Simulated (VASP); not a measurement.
Set up this calculation in VASP 6.6.1, as the native input.

```yaml
Task: relaxation of cell and atoms
Functional: PBE
Potentials_or_basis: VASP PAW PBE potentials, release 64 (Ti_sv, Te)
Cutoff: 600 eV
k_mesh: 12 × 12 × 10
Occupations: gaussian, width 0.1 eV
Spin: no spin polarisation
Dipole_correction: no
Further_INCAR_settings: ALGO = Normal; EDIFF = 1e-07; IBRION = 2; EDIFFG = -0.01; NSW = 100; ISIF = 3
```

The structure of TiTe lies in POSCAR:

```
TiTe
1.0
    5.2277732567      0.0000000000      0.0000000000
   -2.6138866283      4.5273844455      0.0000000000
    0.0000000000      0.0000000000      4.6859893456
Ti Te
2 2
Direct
    0.0000000000      0.0000000000      0.2846094644
    0.0000000000      0.0000000000      0.7153905356
    0.3333333333      0.6666666667      0.5000000000
    0.6666666667      0.3333333333      0.5000000000
```

One way to write it, as run:

INCAR

```
  PREC = Accurate
  ENCUT = 600
  EDIFF = 1E-7
  ISMEAR = 0
  SIGMA = 0.1
  LREAL = False
  LASPH = True
  NELM = 100
  ALGO = Normal
  ISIF = 3
  LWAVE = False
  LCHARG = False
  GGA = PE
  IBRION = 2
  NSW = 100
  EDIFFG = -0.01
```

KPOINTS

```
regular mesh
0
Gamma
  12 12 10
```

Potentials or basis: VASP PAW PBE potentials, release 64 (Ti_sv, Te).

Launch:

```console
$ cat potpaw_PBE.64/Ti_sv/POTCAR potpaw_PBE.64/Te/POTCAR > POTCAR
$ mpirun -np 1 vasp_std > vasp.out
```

Results of the run:

```yaml
Relaxed_volume: 27.87 Å³/atom
Relaxed_cell: a = 5.223 Å, b = 5.223 Å, c = 4.719 Å, α = 90.00°, β = 90.00°, γ = 120.00°
Space_group_after_relaxing_to_0.05_Å: P6/mmm (No. 191)
Energy_gained_by_relaxing: 1.0 meV/atom
Ionic_steps: 8
Pressure_after_relaxing: 0.0 GPa
Band_gap_on_the_k_mesh: zero (band 18 reaches 7.06 eV, above the bottom of band 19 at 5.54 eV)
```

Caveat: spin-orbit coupling is left out, which moves the levels of the heavy elements.

Run time: 13 min on 1 thread of Intel(R) Xeon(R) 6975P-C (Granite Rapids), with other jobs on the host, peak memory 0.5 GiB.
